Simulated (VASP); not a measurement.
## Ti3C2: single point with PBEsol

Ti3C2:

```xyz
10
Lattice="3.0421 0.0000 0.0000 -1.5210 2.6345 0.0000 0.0000 0.0000 14.9846" Properties=species:S:1:pos:R:3 pbc="T T T"
Ti    0.0000    1.7564   12.6004
Ti    1.5210    0.8782    5.1951
Ti    1.5210    0.8782    2.3842
Ti    0.0000    1.7564    9.7896
Ti    0.0000    0.0000    0.0000
Ti    0.0000    0.0000    7.4923
C     1.5210    0.8782   14.0017
C     0.0000    1.7564    5.9094
C     1.5210    0.8782    9.0753
C     0.0000    1.7564    0.9830
```

This cell differs from its parent crystal: atoms displaced along a vibrational mode.

```
Program             : VASP 6.6.1
Task                : single point
Functional          : PBEsol
Potentials or basis : VASP PAW PBE potentials, release 64 (Ti_sv, C)
Cutoff              : 520 eV
k mesh              : 18 × 18 × 4
Occupations         : gaussian, width 0.15 eV
Spin                : no spin polarisation
```

```json
{
  "Pressure": "9.3 GPa",
  "Largest force": "5.958 eV/Å",
  "Band gap on the k mesh": "zero (bands 44 and 45 overlap by 0.32 eV)"
}
```

Forces in eV/Å, atoms in the order of the input:
```
Ti   0.000  0.000  2.515
Ti   0.000  0.000 -3.717
Ti   0.000  0.000 -2.515
Ti   0.000  0.000  3.717
Ti   0.000  0.000  0.000
Ti   0.000  0.000  0.000
C    0.000  0.000 -5.958
C    0.000  0.000  5.228
C    0.000  0.000 -5.228
C    0.000  0.000  5.958
```

Stress tensor (GPa, compression positive):
```
12.47  0.00  0.00
 0.00 12.47  0.00
 0.00  0.00  3.03
```

Levels at points of the mesh, in eV from the Fermi level:
```tsv
k point	band 42	band 43	band 44	band 45	band 46	band 47
(0.00, 0.00, 0.00)	-0.55	-0.07	0.13	0.41	0.41	0.64
(0.50, 0.00, 0.00)	-1.39	-0.97	-0.96	0.30	0.66	1.42
(0.00, 0.00, 0.50)	-0.56	-0.01	0.06	0.43	0.43	0.61
(0.50, 0.00, 0.50)	-1.39	-0.98	-0.96	0.43	0.49	1.48
```

Run time: 39 min on 1 thread of Intel Xeon 8259CL, with other jobs on the host, peak memory 0.67 GiB.

Caveat: the cell differs from its parent crystal (atoms displaced along a vibrational mode); the stress differs along the axes, from 3 to 12 GPa; the PAW data sets were made with another functional, which shifts forces and pressure a little.
